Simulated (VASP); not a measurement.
Write the native input for VASP 6.6.1 that does the following.

```
Task                   : single point
Functional             : PBE
Potentials or basis    : VASP PAW PBE potentials, release 64 (Si, Ge_d)
Cutoff                 : 520 eV
k mesh                 : 10 × 10 × 10
Occupations            : gaussian, width 0.01 eV
Spin                   : no spin polarisation
Dipole correction      : no
Further INCAR settings : ALGO = Normal; EDIFF = 1e-06; NBANDS = 36
```

The structure of Si3Ge lies in POSCAR:

```
Si3Ge
1.0
   -2.7665422365      2.7665422365      5.5325700969
    2.7665422365     -2.7665422365      5.5325700969
    2.7665422365      2.7665422365     -5.5325700969
Si Ge
6 2
Direct
    0.5000000000      0.5000000000      0.0000000000
    0.6168081445      0.6250000000      0.4918081445
    0.1331918555      0.1250000000      0.5081918555
    0.2500000000      0.7500000000      0.5000000000
    0.8750000000      0.3831918555      0.0081918555
    0.3750000000      0.8668081445      0.9918081445
    0.0000000000      0.0000000000      0.0000000000
    0.7500000000      0.2500000000      0.5000000000
```

One way to write it, as run:

INCAR

```
SYSTEM = Si3Ge
PREC     = Accurate       ! precision mode
ENCUT    = 520            ! plane-wave cutoff, eV
EDIFF    = 1E-6           ! SCF threshold, eV
ISMEAR   = 0              ! smearing method
SIGMA    = 0.01           ! smearing width, eV
LREAL    = .FALSE.        ! projectors in reciprocal space
LASPH    = .TRUE.         ! aspherical terms in the spheres
NELM     = 60             ! most SCF steps
ALGO     = Normal         ! electronic algorithm
ISIF     = 2              ! what is computed and relaxed
LWAVE    = .FALSE.        ! write WAVECAR
LCHARG   = .FALSE.        ! write CHGCAR
GGA      = PE             ! functional
NBANDS   = 36             ! bands
```

KPOINTS

```
Automatic mesh
0
G
  10 10 10
  0 0 0
```

Potentials or basis: VASP PAW PBE potentials, release 64 (Si, Ge_d).

The run is started by

```sh
$ cat potpaw_PBE.64/Si/POTCAR potpaw_PBE.64/Ge_d/POTCAR > POTCAR
$ mpirun -np 1 vasp_std > vasp.out
```

Results of the run:

| Property | Result |
| --- | --- |
| Pressure | -0.1 GPa |
| Band gap on the k mesh | 0.59 eV (least direct gap 0.67 eV) |

Run time: 30 min on 1 thread of Intel Xeon 8259CL, on a shared host, peak memory 0.64 GiB.
